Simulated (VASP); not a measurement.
# Ga2O3 (C2/m) in VASP: settings compared

Aim: see how the results for Ga2O3 move with the level of theory and the settings. Levels: PBEsol, r2SCAN. Tasks: single point.

All numbers are computed with VASP 6.6.1; they aren't measurements. Logs are shortened: lines on timing, memory, paths and dates and some standing lists are left out, and cuts for length are marked.

## (1) The cell of the first run

It takes space group C2/m (No. 12, monoclinic). The conventional cell has a = 12.277 Å, b = 3.047 Å, c = 5.810 Å, α = 90.00°, β = 103.72°, γ = 90.00°. Within 2.4 Å of Ga (site symmetry m) lie 4 O at 1.84 to 1.87 Å. Within 2.6 Å of Ga (site symmetry m) lie 6 O at 1.94 to 2.08 Å. O (site symmetry m) has 3 Ga at 1.84 to 1.95 Å within 2.4 Å. O (site symmetry m) has 4 Ga at 1.87 to 2.08 Å within 2.5 Å. O (site symmetry m) has 3 Ga at 1.84 to 1.94 Å within 2.4 Å.

## (2) Single point, PBEsol

The input, INCAR:

```
SYSTEM = Ga2O3
ALGO = Normal
EDIFF = 1E-6
ENCUT = 700
GGA = PS
GGA_COMPAT = .False.
ISIF = 2
ISMEAR = -1
ISYM = -1
KPAR = 1
LASPH = .True.
LCHARG = .False.
LREAL = Auto
LWAVE = .False.
NBANDS = 594
NELM = 120
PREC = Accurate
SIGMA = 0.05
```

The input, KPOINTS:

```
explicit points
1
Reciprocal
  0.25000000   0.25000000   0.25000000 1
```

The input, POSCAR:

```
Ga2O3
1.0
   12.2774750000      0.0000000000      0.0008750000
    0.0000000000      9.1417690000      0.0000000000
   -2.7571810000      0.0000000000     11.2891460000
Ga O
48 72
Direct
    0.4095190000      0.1666670000      0.1023590000
    0.4095190000      0.1666670000      0.6023590000
    0.4095190000      0.5000000000      0.1023590000
    0.4095190000      0.5000000000      0.6023590000
    0.4095190000      0.8333330000      0.1023590000
    0.4095190000      0.8333330000      0.6023590000
[... 112 lines left out ...]
    0.9962760000      0.8333330000      0.1279850000
    0.9962760000      0.8333330000      0.6279850000
```

Potentials or basis: VASP PAW PBE potentials, release 64 (Ga_d, O).

Started as:

```sh
$ cat potpaw_PBE.64/Ga_d/POTCAR potpaw_PBE.64/O/POTCAR > POTCAR
$ mpirun -np 4 vasp_std > vasp.out
```

OUTCAR:

```text
SYSTEM = Ga2O3
   EDIFF = 1E-6
   ENCUT = 700
   GGA = PS
   ISIF = 2
   ISMEAR = -1
   ISYM = -1
   LASPH = .True.
   LREAL = Auto
   NELM = 120
   PREC = Accurate

 ion  position               nearest neighbor table
   1  0.410  0.167  0.102-  50 1.84  93 1.84  91 1.84  55 1.87
   2  0.410  0.167  0.602-  49 1.84  94 1.84  92 1.84  56 1.87
   3  0.410  0.500  0.102-  52 1.84  93 1.84  95 1.84  57 1.87
   4  0.410  0.500  0.602-  51 1.84  94 1.84  96 1.84  58 1.87
   5  0.410  0.833  0.102-  54 1.84  95 1.84  91 1.84  59 1.87
   6  0.410  0.833  0.602-  53 1.84  96 1.84  92 1.84  60 1.87
   7  0.159  0.167  0.157- 115 1.94  69 1.95  67 1.95  55 2.02  81 2.08  79 2.08
   8  0.159  0.167  0.657- 116 1.94  70 1.95  68 1.95  56 2.02  82 2.08  80 2.08
   9  0.159  0.500  0.157- 117 1.94  71 1.95  69 1.95  57 2.02  83 2.08  81 2.08
  10  0.159  0.500  0.657- 118 1.94  72 1.95  70 1.95  58 2.02  84 2.08  82 2.08
  11  0.159  0.833  0.157- 119 1.94  71 1.95  67 1.95  59 2.02  83 2.08  79 2.08
  12  0.159  0.833  0.657- 120 1.94  72 1.95  68 1.95  60 2.02  84 2.08  80 2.08
  13  0.090  0.000  0.398-  68 1.84  65 1.84  61 1.84  79 1.87
  14  0.090  0.000  0.898-  67 1.84  66 1.84  62 1.84  80 1.87
  15  0.090  0.333  0.398-  70 1.84  61 1.84  63 1.84  81 1.87
  16  0.090  0.333  0.898-  69 1.84  62 1.84  64 1.84  82 1.87
  17  0.090  0.667  0.398-  72 1.84  65 1.84  63 1.84  83 1.87
[... 89 lines left out ...]
 107  0.665  0.833  0.055-  42 1.84  29 1.95  25 1.95
 108  0.665  0.833  0.555-  41 1.84  30 1.95  26 1.95
 109  0.673  0.167  0.281-  37 1.87  43 2.02  27 2.08  25 2.08
 110  0.673  0.167  0.781-  38 1.87  44 2.02  28 2.08  26 2.08
 111  0.673  0.500  0.281-  39 1.87  45 2.02  27 2.08  29 2.08
 112  0.673  0.500  0.781-  40 1.87  46 2.02  28 2.08  30 2.08
 113  0.673  0.833  0.281-  41 1.87  47 2.02  29 2.08  25 2.08
 114  0.673  0.833  0.781-  42 1.87  48 2.02  30 2.08  26 2.08
 115  0.996  0.167  0.128-  21 1.84  19 1.84   7 1.94
 116  0.996  0.167  0.628-  22 1.84  20 1.84   8 1.94
 117  0.996  0.500  0.128-  21 1.84  23 1.84   9 1.94
 118  0.996  0.500  0.628-  22 1.84  24 1.84  10 1.94
 119  0.996  0.833  0.128-  23 1.84  19 1.84  11 1.94
 120  0.996  0.833  0.628-  24 1.84  20 1.84  12 1.94

IMPORTANT INFORMATION: All symmetrisations will be switched off!
NOSYMM: (Re-)initialisation of all symmetry stuff for point group C_1.

----------------------------------------------------------------------------------------

                                     Primitive cell

  volume of cell :    1267.0914

  direct lattice vectors                    reciprocal lattice vectors
    12.277475000  0.000000000  0.000875000     0.081448555  0.000000000  0.019892418
     0.000000000  9.141769000  0.000000000     0.000000000  0.109388019  0.000000000
    -2.757181000  0.000000000 11.289146000    -0.000006313  0.000000000  0.088579118

  length of vectors
    12.277475031  9.141769000 11.620966590     0.083842563  0.109388019  0.088579118
[... 287 lines left out ...]
   NUPDOWN=      -1.0000    fix difference up-down
   EMIN   =  10.00;   EMAX   =-10.00  energy-range for DOS
   EFERMI =   0.00;   METHOD = LEGACY
   ISMEAR =    -1;   SIGMA  =   0.05  broadening in eV -4-tet -1-fermi 0-gaus
   EFERMI_NEDOS =   21; number of points for ismear=-14 and -15
   IALGO  =     38    algorithm
   IMIX   =      4    mixing-type and parameters
     AMIX     =   0.40;   BMIX     =  1.00
     AMIX_MAG =   1.60;   BMIX_MAG =  1.00
  volume/ion in A,a.u.               =      10.56        71.26
  Fermi-wavevector in a.u.,A,eV,Ry     =   1.540613  2.911336 32.293260  2.373488
  Thomas-Fermi vector in A             =   2.646675
   LORBIT       =      0    0 simple, 1 ext, 2 COOP (PROOUT), +10 PAW based schemes
   GGA     = PS    functional components
   LHFCALC =     F    Hartree Fock is set to
   AEXX    =    0.0000 exact exchange contribution
   IVDW    =     0    specifies the selected vdW correction
   LEPSILON=     F    determine dielectric tensor
   LRPA    =     F    only Hartree local field effects (RPA)
 non-spin polarized calculation
  energy-cutoff  :      700.00
  volume of cell :     1267.09
 maximum number of plane-waves:     53284
 NGX is ok and might be reduce to   108

 number of electron    1055.9999910 magnetization

 Free energy of the ion-electron system (eV)
  ---------------------------------------------------
  ext. energy  EPLUGINS =         0.00000000
  ---------------------------------------------------
  free energy    TOTEN  =      -767.19012738 eV

  energy without entropy =     -767.19012738  energy(sigma->0) =     -767.19012738

 E-fermi :   4.8699     XC(G=0): -11.8585

 val. band max:        3.6192033194   @ k =   0.2500   0.2500   0.2500
 cond. band min:       6.8041112613   @ k =   0.2500   0.2500   0.2500
 fundamental gap:      3.1849079419
 Fermi energy:         4.8699306576

 k-point     1 :       0.2500    0.2500    0.2500
  band No.  band energies     occupation
      1     -15.0650      2.00000
      2     -14.9293      2.00000
      3     -14.9150      2.00000
      4     -14.7235      2.00000
      5     -14.6996      2.00000
      6     -14.5851      2.00000
[... 532 lines left out ...]
    539       9.3306      0.00000
    540       9.3954      0.00000
 [bands above 540 left out]

------------------------ aborting loop because EDIFF is reached ----------------------------------------

  FORCE on cell =-STRESS in cart. coord.  units (eV):
  Direction    XX          YY          ZZ          XY          YZ          ZX
  --------------------------------------------------------------------------------------
  -------------------------------------------------------------------------------------
  Total        0.1230875      1.3370147      0.6412884     -0.1406274     -0.0165562      0.0019769
  in kB        0.1556383      1.6905921      0.8108789     -0.1778168     -0.0209345      0.0024997
  external PRESSURE =       0.8857031 kB  Pullay stress =       0.0000000 kB

 VOLUME and BASIS-vectors are now :
 -----------------------------------------------------------------------------
  energy-cutoff  :      700.00
  volume of cell :     1267.09
      direct lattice vectors                 reciprocal lattice vectors
    12.277475000  0.000000000  0.000875000     0.081448555  0.000000000  0.019892418
     0.000000000  9.141769000  0.000000000     0.000000000  0.109388019  0.000000000
    -2.757181000  0.000000000 11.289146000    -0.000006313  0.000000000  0.088579118

 POSITION                                       TOTAL-FORCE (eV/Angst)
 -----------------------------------------------------------------------------------
      4.74564      1.52363      1.15590         0.008743     -0.002792      0.002827
      3.36705      1.52363      6.80048         0.008740     -0.002790      0.002819
      4.74564      4.57088      1.15590         0.001685     -0.000589     -0.001498
      3.36705      4.57088      6.80048         0.001684     -0.000592     -0.001502
      4.74564      7.61814      1.15590         0.008733      0.001614      0.002836
      3.36705      7.61814      6.80048         0.008743      0.001619      0.002831
[... 112 lines left out ...]
     11.87888      7.61814      1.44571        -0.006850     -0.001132     -0.001466
     10.50029      7.61814      7.09029        -0.006842     -0.001111     -0.001460
 -----------------------------------------------------------------------------------
    total drift:                                0.000068     -0.000068      0.000035

  FREE ENERGIE OF THE ION-ELECTRON SYSTEM (eV)
  ---------------------------------------------------
  free  energy   TOTEN  =      -767.1901273778 eV

  energy  without entropy=     -767.1901273777  energy(sigma->0) =     -767.19012738
```

stdout:

```text
POSCAR found type information on POSCAR GaO
 POSCAR found :  2 types and     120 ions
 scaLAPACK will be used
 -----------------------------------------------------------------------------
|                                                                             |
|                                                                             |
[... 19 lines left out ...]
|     I found NBANDS = 594. Now, NBANDS = 596.                                |
|                                                                             |
 -----------------------------------------------------------------------------

 POSCAR, INCAR and KPOINTS ok, starting setup
 FFT: planning ... GRIDC
 FFT: planning ... GRID_SOFT
 FFT: planning ... GRID
 WAVECAR not read
 entering main loop
```

Run time: 25 min. Hardware: 4 MPI ranks of Intel Xeon Platinum 8375C at 2.90GHz (Ice Lake), shared host; peak memory 0.76 GiB.

Results:

```
Free energy            : -767.1901 eV
Pressure               : 0.1 GPa
Largest force          : 0.025 eV/Å
Band gap on the k mesh : 3.18 eV
```

Forces in eV/Å, atoms in the order of the input:
```
Ga   0.009 -0.003  0.003
Ga   0.009 -0.003  0.003
Ga   0.002 -0.001 -0.001
Ga   0.002 -0.001 -0.002
Ga   0.009  0.002  0.003
Ga   0.009  0.002  0.003
Ga  -0.011  0.004 -0.022
Ga  -0.011  0.004 -0.022
Ga  -0.010  0.000 -0.017
Ga  -0.010  0.000 -0.017
Ga  -0.011 -0.004 -0.022
Ga  -0.011 -0.004 -0.022
Ga  -0.002  0.001  0.001
Ga  -0.002  0.001  0.002
Ga  -0.009  0.003 -0.003
Ga  -0.009  0.003 -0.003
Ga  -0.009 -0.002 -0.003
Ga  -0.009 -0.002 -0.003
Ga   0.002 -0.001 -0.002
Ga   0.002 -0.001 -0.002
Ga   0.009  0.002  0.003
Ga   0.009  0.002  0.003
Ga   0.009 -0.003  0.003
Ga   0.009 -0.003  0.003
Ga  -0.010  0.000 -0.017
Ga  -0.010  0.000 -0.017
Ga  -0.011 -0.004 -0.022
Ga  -0.011 -0.004 -0.022
Ga  -0.011  0.004 -0.022
Ga  -0.011  0.004 -0.022
Ga   0.010  0.000  0.017
Ga   0.010  0.000  0.017
Ga   0.011 -0.004  0.022
Ga   0.011 -0.004  0.022
Ga   0.011  0.004  0.022
Ga   0.011  0.004  0.022
Ga  -0.009 -0.002 -0.003
Ga  -0.009 -0.002 -0.003
Ga  -0.002  0.001  0.001
Ga  -0.002  0.001  0.002
Ga  -0.009  0.003 -0.003
Ga  -0.009  0.003 -0.003
Ga   0.011  0.004  0.022
Ga   0.011  0.004  0.022
Ga   0.010  0.000  0.017
Ga   0.010  0.000  0.017
Ga   0.011 -0.004  0.022
Ga   0.011 -0.004  0.022
O   -0.007  0.001  0.020
O   -0.007  0.001  0.020
O   -0.004  0.000  0.021
O   -0.004  0.000  0.021
O   -0.007 -0.001  0.020
O   -0.007 -0.001  0.020
O    0.017  0.001 -0.017
O    0.017  0.001 -0.017
O    0.014 -0.002 -0.015
O    0.014 -0.002 -0.015
O    0.017 -0.004 -0.017
O    0.017 -0.004 -0.017
O    0.007  0.001  0.001
O    0.007  0.001  0.001
O    0.009 -0.001  0.008
O    0.009 -0.001  0.008
O    0.007 -0.003  0.001
O    0.007 -0.003  0.001
O    0.004  0.000 -0.021
O    0.004  0.000 -0.021
O    0.007 -0.001 -0.020
O    0.007 -0.001 -0.020
O    0.007  0.001 -0.020
O    0.007  0.001 -0.020
O   -0.004  0.000  0.021
O   -0.004  0.000  0.021
O   -0.007 -0.001  0.020
O   -0.007 -0.001  0.020
O   -0.007  0.001  0.020
O   -0.007  0.001  0.020
O   -0.014  0.002  0.015
O   -0.014  0.002  0.015
O   -0.017 -0.001  0.017
O   -0.017 -0.001  0.017
O   -0.017  0.004  0.017
O   -0.017  0.004  0.017
O    0.014 -0.002 -0.015
O    0.014 -0.002 -0.015
O    0.017 -0.004 -0.017
O    0.017 -0.004 -0.017
O    0.017  0.001 -0.017
O    0.017  0.001 -0.017
O   -0.009  0.001 -0.008
O   -0.009  0.001 -0.008
O   -0.007 -0.001 -0.001
O   -0.007 -0.001 -0.001
O   -0.007  0.003 -0.001
O   -0.007  0.003 -0.001
O    0.009 -0.001  0.008
O    0.009 -0.001  0.008
O    0.007 -0.003  0.001
O    0.007 -0.003  0.001
O    0.007  0.001  0.001
O    0.007  0.001  0.001
O    0.007  0.001 -0.021
O    0.007  0.001 -0.020
O    0.004  0.000 -0.021
O    0.004  0.000 -0.021
O    0.007 -0.001 -0.020
O    0.007 -0.001 -0.021
O   -0.017  0.004  0.017
O   -0.017  0.004  0.017
O   -0.014  0.002  0.015
O   -0.014  0.002  0.015
O   -0.017 -0.001  0.017
O   -0.017 -0.001  0.017
O   -0.007  0.003 -0.001
O   -0.007  0.003 -0.001
O   -0.009  0.001 -0.008
O   -0.009  0.001 -0.008
O   -0.007 -0.001 -0.001
O   -0.007 -0.001 -0.001
```

Levels at points of the mesh, in eV from the valence-band top:
| k point | band 524 | band 525 | band 526 | band 527 | band 528 | band 529 | band 530 | band 531 | band 532 | band 533 |
| --- | --- | --- | --- | --- | --- | --- | --- | --- | --- | --- |
| (0.25, 0.25, 0.25) | -0.08 | -0.06 | -0.06 | -0.06 | 0.00 | 3.18 | 4.00 | 4.16 | 4.78 | 5.09 |

Caveat: the PAW data sets were made with another functional, which shifts forces and pressure a little; a shifted mesh leaves out Γ, where band edges can lie.

[end of part 1 of 2]
